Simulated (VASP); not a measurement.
MgO:

```xyz
2
Lattice="0.0000 2.1267 2.1267 2.1267 0.0000 2.1267 2.1267 2.1267 0.0000" Properties=species:S:1:pos:R:3 pbc="T T T"
Mg    0.0000    0.0000    0.0000
O     2.1267    2.1267    2.1267
```

```yaml
Program: VASP 6.6.1
Task: relaxation of cell and atoms
Functional: r2SCAN
Potentials_or_basis: VASP PAW PBE potentials, release 64 (Mg, O)
Cutoff: 660 eV
k_mesh: 10 × 10 × 10
Occupations: gaussian, width 0.02 eV
Spin: no spin polarisation
```

At the start: pressure -6.8 GPa; volume 9.62 Å³/atom.

Task: How do energy, volume and symmetry change on relaxing?

Result: Over 3 steps the energy falls by 9.0 meV/atom and the volume is 9.21 Å³/atom (-4.2 %); space group Fm-3m (No. 225, to 0.1 Å) before and after.

The path:
```csv
step,energy change (eV),largest force (eV/Å),pressure (GPa),volume (Å³)
1,0.0000,0.0000,-6.80,19.24
2,-0.0153,0.0000,2.94,18.12
3,-0.0180,0.0000,0.01,18.42
```

Final structure:
```yaml
crystal:
  lattice:
    - [0.00000, 2.09621, 2.09621]
    - [2.09621, 0.00000, 2.09621]
    - [2.09621, 2.09621, 0.00000]
  atoms:
    - { symbol: Mg, position: [0.00000, 0.00000, 0.00000] }
    - { symbol: O, position: [0.50000, 0.50000, 0.50000] }
```

Caveat: the PAW data sets were made with another functional, which shifts forces and pressure a little.

Run time: the r2SCAN cell relaxation behind this (2 atoms in its input) needed 5.5 min of wall time on one MPI rank of Intel Xeon 8481C. Launch command: `mpirun -np 1 vasp_std > vasp.out`. The host was shared, so the time is rough.
